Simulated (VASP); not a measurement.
# Zr6N7 in VASP: single point with PBE+D3(BJ)

Aim: the single point of Zr6N7 with PBE+D3(BJ).

Everything below comes from runs of VASP 6.6.1. Logs are shortened: lines on timing, memory, paths and dates and some standing lists are left out, and cuts for length are marked.

## 1. The cell of the first run

The cell holds a slab with vacuum, 26 atoms: a = 6.448 Å, b = 6.448 Å, c = 22.559 Å, α = 90.00°, β = 90.00°, γ = 90.00°.

## 2. Single point, PBE+D3(BJ)

Input file INCAR:

```
  ALGO = Normal
  DIPOL = 0.5 0.5 0.471
  EDIFF = 1E-6
  ENCUT = 520
  GGA = PE
  GGA_COMPAT = False
  IDIPOL = 3
  ISIF = 2
  ISMEAR = 0
  IVDW = 12
  LASPH = True
  LCHARG = True
  LDIPOL = True
  LELF = True
  LREAL = False
  LVACPOTAV = True
  LVHAR = True
  LWAVE = False
  NBANDS = 126
  NELM = 120
  NELMDL = -8
  PREC = Accurate
  SIGMA = 0.1
```

Input file KPOINTS:

```
k-points
0
Gamma
  3 3 1
```

Input file POSCAR:

```
Zr6N7
1.0
    6.4475937667      0.0000000000      0.0000000000
    0.0000000000      6.4475937667      0.0000000000
    0.0000000000      0.0000000000     22.5591372748
Zr N
12 14
Direct
    0.2500000000      0.2500000000      0.3546234903
    0.2500000000      0.7500000000      0.3546234903
    0.7500000000      0.2500000000      0.3546234903
    0.7500000000      0.7500000000      0.3546234903
    0.5011728433      0.4988312768      0.4542845105
    0.5011724626      0.0011905575      0.4542841198
   -0.0011873470      0.4988319575      0.4542849985
   -0.0011912483      0.0011948872      0.4542828718
    0.7499965025      0.7500074540      0.5494177973
    0.7499860275      0.2499986898      0.5527512160
    0.2500018148      0.7499940786      0.5494325125
    0.2499812889      0.2499969858      0.5494183834
    0.5000000000      0.5000000000      0.3546234903
    0.5000000000      0.0000000000      0.3546234903
    0.0000000000      0.5000000000      0.3546234903
    0.0000000000      0.0000000000      0.3546234903
    0.7499937042      0.7500118875      0.4525510672
    0.7499895346      0.2500120822      0.4501502490
    0.2499992208      0.7500032765      0.4519678097
    0.2499960902      0.2500130443      0.4525510826
    0.0019768257     -0.0019968527      0.5576942191
    0.0019779850      0.5019983556      0.5576927169
    0.4980013075     -0.0019772688      0.5576917708
    0.4979946005      0.5019864533      0.5576873642
    0.7493631477      0.2505843652      0.7047498422
    0.7496717551      0.2502827965      0.6551165495
```

Potentials or basis: VASP PAW PBE potentials, release 64 (Zr_sv, N).

Run with:

```
cat potpaw_PBE.64/Zr_sv/POTCAR potpaw_PBE.64/N/POTCAR > POTCAR
mpirun -np 1 vasp_std > vasp.out
```

OUTCAR:

```text
EDIFF = 1E-6
   ENCUT = 520
   GGA = PE
   ISIF = 2
   ISMEAR = 0
   IVDW = 12
   LASPH = True
   LREAL = False
   NELM = 120
   NELMDL = -8
   PREC = Accurate
 IVDW          = 12

 ion  position               nearest neighbor table
   1  0.250  0.250  0.355-  20 2.21  14 2.28  15 2.28  16 2.28  13 2.28   6 3.20   8 3.20   5 3.20
                             7 3.20   3 3.22   2 3.22   2 3.22   3 3.22
   2  0.250  0.750  0.355-  19 2.20  14 2.28  15 2.28  16 2.28  13 2.28   5 3.21   7 3.21   6 3.21
                             8 3.21   4 3.22   1 3.22   1 3.22   4 3.22
   3  0.750  0.250  0.355-  18 2.16  14 2.28  15 2.28  16 2.28  13 2.28   8 3.19   6 3.19   7 3.19
                             5 3.19   4 3.22   1 3.22   4 3.22   1 3.22
   4  0.750  0.750  0.355-  17 2.21  14 2.28  15 2.28  16 2.28  13 2.28   7 3.20   8 3.20   5 3.20
                             6 3.20   3 3.22   2 3.22   3 3.22   2 3.22
   5  0.501  0.499  0.454-  13 2.25  18 2.27  20 2.28  17 2.28  19 2.29  24 2.33   9 3.13  12 3.13
                            11 3.14  10 3.18   3 3.19   4 3.20   1 3.20   7 3.21   6 3.21   2 3.21
   6  0.501  0.001  0.454-  14 2.25  18 2.27  20 2.28  17 2.28  19 2.29  23 2.33  12 3.13   9 3.13
                            11 3.14  10 3.18   3 3.19   1 3.20   4 3.20   8 3.21   5 3.21   2 3.21
   7  0.999  0.499  0.454-  15 2.25  18 2.27  17 2.28  20 2.28  19 2.29  22 2.33   9 3.13  12 3.13
                            11 3.14  10 3.18   3 3.19   4 3.20   1 3.20   8 3.21   5 3.21   2 3.21
   8  0.999  0.001  0.454-  16 2.25  18 2.27  17 2.28  20 2.28  19 2.29  21 2.33  12 3.13   9 3.13
                            11 3.14  10 3.18   3 3.19   1 3.20   4 3.20   6 3.21   7 3.21   2 3.21
   9  0.750  0.750  0.549-  17 2.19  21 2.29  22 2.29  23 2.29  24 2.29   7 3.13   5 3.13   8 3.13
                             6 3.13  11 3.22  11 3.22  10 3.22  10 3.22
  10  0.750  0.250  0.553-  23 2.30  24 2.30  21 2.30  22 2.30  26 2.31  18 2.31   6 3.18   8 3.18
                             5 3.18   7 3.18   9 3.22  12 3.22  12 3.22   9 3.22
  11  0.250  0.750  0.549-  19 2.20  24 2.27  22 2.27  23 2.27  21 2.27   5 3.14   7 3.14   6 3.14
                             8 3.14   9 3.22  12 3.22  12 3.22   9 3.22
  12  0.250  0.250  0.549-  20 2.19  23 2.29  21 2.29  24 2.29  22 2.29   8 3.13   6 3.13   7 3.13
                             5 3.13  11 3.22  11 3.22  10 3.22  10 3.22
  13  0.500  0.500  0.355-   5 2.25   2 2.28   3 2.28   4 2.28   1 2.28
  14  0.500  0.000  0.355-   6 2.25   2 2.28   3 2.28   4 2.28   1 2.28
  15  0.000  0.500  0.355-   7 2.25   2 2.28   3 2.28   4 2.28   1 2.28
  16  0.000  0.000  0.355-   8 2.25   2 2.28   3 2.28   4 2.28   1 2.28
  17  0.750  0.750  0.453-   9 2.19   4 2.21   8 2.28   7 2.28   6 2.28   5 2.28
  18  0.750  0.250  0.450-   3 2.16   5 2.27   8 2.27   6 2.27   7 2.27  10 2.31
  19  0.250  0.750  0.452-   2 2.20  11 2.20   5 2.29   7 2.29   6 2.29   8 2.29
  20  0.250  0.250  0.453-  12 2.19   1 2.21   5 2.28   6 2.28   7 2.28   8 2.28
  21  0.002  0.998  0.558-  11 2.27   9 2.29  12 2.29  10 2.30   8 2.33
  22  0.002  0.502  0.558-  11 2.27   9 2.29  12 2.29  10 2.30   7 2.33
  23  0.498  0.998  0.558-  11 2.27  12 2.29   9 2.29  10 2.30   6 2.33
  24  0.498  0.502  0.558-  11 2.27  12 2.29   9 2.29  10 2.30   5 2.33
  25  0.749  0.251  0.705-  26 1.12
  26  0.750  0.250  0.655-  25 1.12  10 2.31

  LATTYP: Found a simple tetragonal cell.
 ALAT       =     6.4475937667
 C/A-ratio  =     3.4988459402

  Lattice vectors:

 A1 = (   6.4475937667,   0.0000000000,   0.0000000000)
 A2 = (   0.0000000000,   6.4475937667,   0.0000000000)
 A3 = (   0.0000000000,   0.0000000000,  22.5591372748)

Analysis of symmetry for initial positions (statically):
=====================================================================
 Subroutine PRICEL returns:
 Original cell was already a primitive cell.

 Routine SETGRP: Setting up the symmetry group for a
 simple tetragonal supercell.

 Subroutine GETGRP returns: Found  1 space group operations
 (whereof  1 operations were pure point group operations)
 out of a pool of 16 trial point group operations.

The static configuration has the point symmetry C_1 .

Analysis of symmetry for dynamics (positions and initial velocities):
=====================================================================
 Subroutine PRICEL returns:
 Original cell was already a primitive cell.

 Routine SETGRP: Setting up the symmetry group for a
 simple tetragonal supercell.

 Subroutine GETGRP returns: Found  1 space group operations
 (whereof  1 operations were pure point group operations)
 out of a pool of 16 trial point group operations.

The dynamic configuration has the point symmetry C_1 .

 Subroutine INISYM returns: Found  1 space group operations
 (whereof  1 operations are pure point group operations),
 and found     1 'primitive' translations

[... 84 lines left out ...]
     0.000000000  0.000000000  0.044327936     0.000000000  0.000000000  1.000000000

  Length of vectors
     0.051698873  0.051698873  0.044327936

  Shift w.r.t. Gamma in fractional coordinates (k-lattice)
     0.000000000  0.000000000  0.000000000

 Subroutine IBZKPT returns following result:
 ===========================================

 Found      5 irreducible k-points:

 Following reciprocal coordinates:
            Coordinates               Weight
  0.000000  0.000000  0.000000      1.000000
  0.333333  0.000000  0.000000      2.000000
  0.000000  0.333333  0.000000      2.000000
  0.333333  0.333333  0.000000      2.000000
 -0.333333  0.333333  0.000000      2.000000
   k-points           NKPTS =      5   k-points in BZ     NKDIM =      5   number of bands    NBANDS=    126
   number of dos      NEDOS =    301   number of ions     NIONS =     26
   total plane-waves  NPLWV = 387072
   dimension x,y,z NGX =    48 NGY =   48 NGZ =  168
   dimension x,y,z NGXF=    96 NGYF=   96 NGZF=  336
   ions per type =              12  14
   NGX,Y,Z   is equivalent  to a cutoff of  12.38, 12.38, 12.38 a.u.
   NGXF,Y,Z  is equivalent  to a cutoff of  24.75, 24.75, 24.76 a.u.
 SYSTEM =  unknown system
   PREC   = accura    normal or accurate (medium, high low for compatibility)
   ISTART =      0    job   : 0-new  1-cont  2-samecut
   ICHARG =      2    charge: 1-file 2-atom 10-const
   ISPIN  =      1    spin polarized calculation?
   LNONCOLLINEAR =      F non collinear calculations
   LSORBIT =      F    spin-orbit coupling
   LASPH  =      T    aspherical Exc in radial PAW
   ENCUT  =  520.0 eV  38.22 Ry    6.18 a.u.  11.99 11.99 41.95*2*pi/ulx,y,z
   NELM   =    120;   NELMIN=  2; NELMDL= -8     # of ELM steps
   EDIFF  = 0.1E-05   stopping-criterion for ELM
   LREAL  =      F    real-space projection
   EDIFFG = 0.1E-04   stopping-criterion for IOM
   NSW    =      0    number of steps for IOM
   IBRION =     -1    ionic relax: 0-MD 1-quasi-New 2-CG
   NFREE  =      0    steps in history (QN), initial steepest desc. (CG)
   ISIF   =      2    stress and relaxation
   ISYM   =      2    0-nonsym 1-usesym 2-fastsym
   POTIM  = 0.5000    time-step for ionic-motion
   TEBEG  =    0.0;   TEEND  =   0.0 temperature during run
   PSTRESS=    0.0 pullay stress
   NELECT =     214.0000    total number of electrons
   NUPDOWN=      -1.0000    fix difference up-down
   EMIN   =  10.00;   EMAX   =-10.00  energy-range for DOS
   EFERMI =   0.00;   METHOD = LEGACY
   ISMEAR =     0;   SIGMA  =   0.10  broadening in eV -4-tet -1-fermi 0-gaus
   EFERMI_NEDOS =   21; number of points for ismear=-14 and -15
   IALGO  =     38    algorithm
   IMIX   =      4    mixing-type and parameters
     AMIX     =   0.40;   BMIX     =  1.00
     AMIX_MAG =   1.60;   BMIX_MAG =  1.00
  volume/ion in A,a.u.               =      36.07       243.41
  Fermi-wavevector in a.u.,A,eV,Ry     =   1.000400  1.890481 13.616700  1.000799
  Thomas-Fermi vector in A             =   2.132753
   LORBIT       =      0    0 simple, 1 ext, 2 COOP (PROOUT), +10 PAW based schemes
   GGA     = PE    functional components
   LHFCALC =     F    Hartree Fock is set to
   AEXX    =    0.0000 exact exchange contribution
   IVDW    =    12    specifies the selected vdW correction
   LEPSILON=     F    determine dielectric tensor
   LRPA    =     F    only Hartree local field effects (RPA)
 non-spin polarized calculation
 Gauss-broadening in eV      SIGMA  =   0.10
  energy-cutoff  :      520.00
  volume of cell :      937.82
 maximum number of plane-waves:     25263
   NGX = 23   NGY = 23   NGZ = 83

 dipolmoment           0.000000      0.000000     -0.527424 electrons x Angstroem

 number of electron     213.9999981 magnetization

 dipolmoment           0.000000      0.000000      0.084883 electrons x Angstroem

 Free energy of the ion-electron system (eV)
  ---------------------------------------------------
  ext. energy  EPLUGINS =         0.00000000
  ---------------------------------------------------
  free energy    TOTEN  =      -254.07576595 eV

  energy without entropy =     -254.03315425  energy(sigma->0) =     -254.05446010

 E-fermi :   2.0398     XC(G=0):  -4.9750

 val. band max:        1.9947531469   @ k =   0.0000   0.3333   0.0000
 cond. band min:       2.0593744728   @ k =   0.0000   0.0000   0.0000
 fundamental gap:      0.0646213259
 Fermi energy:         2.0397626472

 k-point     1 :       0.0000    0.0000    0.0000
  band No.  band energies     occupation
      1     -47.9602      2.00000
      2     -47.9312      2.00000
      3     -47.8519      2.00000
      4     -47.8313      2.00000
      5     -47.7450      2.00000
      6     -47.7089      2.00000
[... 599 lines left out ...]
    118       3.2492      0.00000
    119       3.3504      0.00000
 [bands above 119 left out]

------------------------ aborting loop because EDIFF is reached ----------------------------------------

 Edisp (eV)   -7.18007

 E8    (eV) :    -3.3622

  FORCE on cell =-STRESS in cart. coord.  units (eV):
  Direction    XX          YY          ZZ          XY          YZ          ZX
  --------------------------------------------------------------------------------------
  -------------------------------------------------------------------------------------
  Total     -15.64458   -15.64459     1.59102    -0.00007     0.00241    -0.00064
  in kB     -26.72740   -26.72742     2.71813    -0.00011     0.00412    -0.00110
  external pressure =      -16.91 kB  Pullay stress =        0.00 kB

 VOLUME and BASIS-vectors are now :
 -----------------------------------------------------------------------------
  energy-cutoff  :      520.00
  volume of cell :      937.82
      direct lattice vectors                 reciprocal lattice vectors
     6.447593767  0.000000000  0.000000000     0.155096620  0.000000000  0.000000000
     0.000000000  6.447593767  0.000000000     0.000000000  0.155096620  0.000000000
     0.000000000  0.000000000 22.559137275     0.000000000  0.000000000  0.044327936

 POSITION                                       TOTAL-FORCE (eV/Angst)
 -----------------------------------------------------------------------------------
      1.61190      1.61190      8.00000        -0.000070      0.000085      1.371142
      1.61190      4.83570      8.00000        -0.000094      0.000159      1.282022
      4.83570      1.61190      8.00000        -0.000007      0.000187      0.990808
      4.83570      4.83570      8.00000         0.000101      0.000127      1.371130
      3.23136      3.21626     10.24827         0.000639     -0.000848      0.000902
      3.23136      0.00768     10.24826         0.000253     -0.000318      0.001068
[... 18 lines left out ...]
      4.83159      1.61567     15.89855        -0.002133      0.001999      1.350395
      4.83358      1.61372     14.77886         0.002745     -0.002468     -1.354201
 -----------------------------------------------------------------------------------
    total drift:                               -0.000024      0.000011     -0.001101

  FREE ENERGIE OF THE ION-ELECTRON SYSTEM (eV)
  ---------------------------------------------------
  free  energy   TOTEN  =      -261.2558340905 eV

  energy  without entropy=     -261.2132223875  energy(sigma->0) =     -261.23452824

 vacuum level on the upper side and lower side of the slab         5.060         4.689
```

It took 40 min on 1 thread of Oxide Virtual Turin-like, shared host; peak memory 0.93 GiB.

Results:

| Property | Result |
| --- | --- |
| Free energy | -261.2558 eV |
| Largest force | 1.371 eV/Å |
| Band gap on the k mesh | 0.06 eV (least direct gap 0.16 eV) |
| Dispersion energy per atom | -0.276 eV |

Forces in eV/Å, atoms in the order of the input:
```
Zr   0.000  0.000  1.371
Zr   0.000  0.000  1.282
Zr   0.000  0.000  0.991
Zr   0.000  0.000  1.371
Zr   0.001 -0.001  0.001
Zr   0.000  0.000  0.001
Zr   0.000 -0.001  0.001
Zr   0.001 -0.001  0.001
Zr   0.000  0.000  0.015
Zr   0.000  0.001  0.025
Zr  -0.001  0.001  0.015
Zr   0.000  0.000  0.015
N   -0.034  0.034 -1.281
N   -0.034 -0.033 -1.281
N    0.033  0.034 -1.280
N    0.033 -0.033 -1.281
N    0.000  0.000 -0.002
N    0.000  0.000  0.000
N   -0.001  0.000 -0.002
N    0.000  0.000 -0.002
N    0.000  0.001  0.011
N    0.000 -0.001  0.011
N    0.000  0.000  0.011
N    0.001  0.000  0.011
N   -0.002  0.002  1.350
N    0.003 -0.002 -1.354
```

Levels at points of the mesh, in eV from the valence-band top:
| k point | band 105 | band 106 | band 107 | band 108 | band 109 | band 110 |
| --- | --- | --- | --- | --- | --- | --- |
| (0.00, 0.00, 0.00) | -2.18 | -0.88 | -0.14 | 0.06 | 0.06 | 0.31 |

Caveat: the standard files for N, O and F lose accuracy on very short bonds.
